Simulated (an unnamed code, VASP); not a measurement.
**Hf8O15 in VASP and in the unnamed code**

```
Hf O
1.0
     0.00000    5.06970    5.10173
     5.29432    0.00000    5.10173
     5.29432    5.06970    0.00000
Hf O
8 15
Direct
  0.24799 0.01062 0.01865
  0.74602 0.50846 0.52598
  0.27284 0.46673 0.99748
  0.77854 0.98138 0.48762
  0.23424 0.00633 0.51275
  0.72498 0.53023 0.00550
  0.25299 0.49570 0.47012
  0.75751 0.99716 0.96935
  0.03454 0.32453 0.05290
  0.54394 0.83625 0.54227
  0.90571 0.95959 0.16813
  0.11658 0.38244 0.35107
  0.61278 0.88495 0.84917
  0.34492 0.65201 0.11127
  0.84155 0.15591 0.61264
  0.13729 0.85469 0.40563
  0.62669 0.36388 0.90311
  0.40274 0.09097 0.14289
  0.90274 0.58949 0.64939
  0.20144 0.15768 0.71637
  0.70732 0.65635 0.21696
  0.08105 0.77793 0.83838
  0.57673 0.28991 0.34941
```

Alike in both runs: functional PBE; k mesh 1 × 1 × 1; occupations fermi-dirac, width 0.01 eV; no spin polarisation.

The unnamed code relaxed the structure, and its values are those at the end. VASP's run is a single point on that final structure, the one shown.

```csv
,VASP,unnamed code
version,VASP 6.6.1,unnamed code
potentials or method,"VASP PAW PBE potentials, release 64 (Hf_pv, O), cutoff 520 eV",plane-wave PAW DFT
valence electrons in the cell,170,298
```

VASP gave:

- rms of the force components (eV/Å): 0.037

Q: What did the unnamed code give for the same quantities?

A: rms of the force components (eV/Å): 0.003.

With one functional, cell and mesh, what is left measures potentials, basis and numerics. VASP's potentials hold 170 valence electrons a cell and the unnamed code's 298, so a difference there can come from the potentials and not from the codes.

Neither program's run includes spin-orbit coupling.

Run times:

- unnamed code: 5 s of wall time on 1 NVIDIA H100 GPU, with 2 threads of an AMD EPYC 7R13 (Zen 3).

Each time is that of a single run on a host shared with other jobs, which can slow it. The unnamed code's time covers its whole relaxation, of 7 steps. The unnamed code was a development build.
